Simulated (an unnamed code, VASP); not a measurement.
# Two plane-wave programs on PbS

Contents of INCAR:

```
  ALGO = Normal
  EDIFF = 1E-7
  ENCUT = 520
  GGA = PE
  ISIF = 2
  ISMEAR = -1
  LASPH = True
  LCHARG = True
  LELF = True
  LREAL = False
  LVHAR = True
  LWAVE = False
  NBANDS = 28
  NELM = 60
  PREC = Accurate
  SIGMA = 0.05
```

The input KPOINTS:

```
k-points
0
Gamma
  7 7 6
```

POSCAR

```
PbS
1.0
    2.0518417802     -5.9103234677      0.0000000000
    2.0518417802      5.9103234677      0.0000000000
    0.0000000000      0.0000000000      4.2214851889
Pb S
2 2
Direct
    0.1305633500      0.8694366500      0.2500000000
    0.8694366500      0.1305633500      0.7500000000
    0.3547970900      0.6452029100      0.2500000000
    0.6452029100      0.3547970900      0.7500000000
```

The input input.yaml:

```yaml
crystal:
  lattice:
    - [2.0518417802, -5.9103234677, 0.0]
    - [2.0518417802, 5.9103234677, 0.0]
    - [0.0, 0.0, 4.2214851889]
  atoms:
    - { symbol: Pb, position: [0.13056335, 0.86943665, 0.25] }
    - { symbol: Pb, position: [0.86943665, 0.13056335, 0.75] }
    - { symbol: S, position: [0.35479709, 0.64520291, 0.25] }
    - { symbol: S, position: [0.64520291, 0.35479709, 0.75] }
hamiltonian:
  xc: pbe
  pseudopotentials: { kind: paw, source: jth }
kpoints:
  mp_grid: { grid: [7, 7, 6] }
scf:
  occupations: { method: fermi_dirac, width: 0.05 }
output:
  forces: true
  stress: true
  eigenvalues: true
  write_density: true
  write_potential: true
  elf: true
  volumetric_format: npy
```

Alike in both runs: task single point; functional PBE; k mesh 7 × 7 × 6; occupations fermi-dirac, width 0.05 eV; no spin polarisation.

|  | VASP | unnamed code |
| --- | --- | --- |
| version | VASP 6.6.1 | unnamed code |
| potentials or method | VASP PAW PBE potentials, release 64 (Pb_d, S) | JTH PAW |
| plane-wave cutoff (eV) | 520 | 1800 |
| valence electrons in the cell | 40 | 40 |

VASP gave:

| Item | Value |
| --- | --- |
| gap on the k mesh at the Fermi level (eV) | 1.16 |
| least direct gap on the mesh (eV) | 1.44 |
| pressure (GPa) | 3.5 |
| traceless stress, the component that is largest in VASP (GPa) | 0.23 |
| rms of the force components (eV/Å) | 0.175 |

**Question.** Which values does the unnamed code return?

**Answer.** gap on the k mesh at the Fermi level (eV): 1.16; least direct gap on the mesh (eV): 1.43; pressure (GPa): 3.6; traceless stress, the component that is largest in VASP (GPa): 0.27; rms of the force components (eV/Å): 0.183.

Atom by atom the forces differ by 0.009 eV/Å (rms over components). The functional is the same, so the differences come from potentials, cutoffs and numerics.

Neither program's run includes spin-orbit coupling. Noted on the unnamed code's run: odd divisions of the mesh miss points on the zone boundary, where band edges often lie, so the gap on the mesh can be too wide.

Time and hardware:

- unnamed code: 51 s of wall time on 2 threads of an Arm Neoverse V1, started by `dft run input.yaml --threads 2 --pin off --max-ram 5120MiB --backend cpu --events-out ev --progress --plain --runs-dir out`.

Each run was timed once on a host shared with other jobs, which can slow it. A run may also have computed things that aren't shown. The unnamed code was a development build.
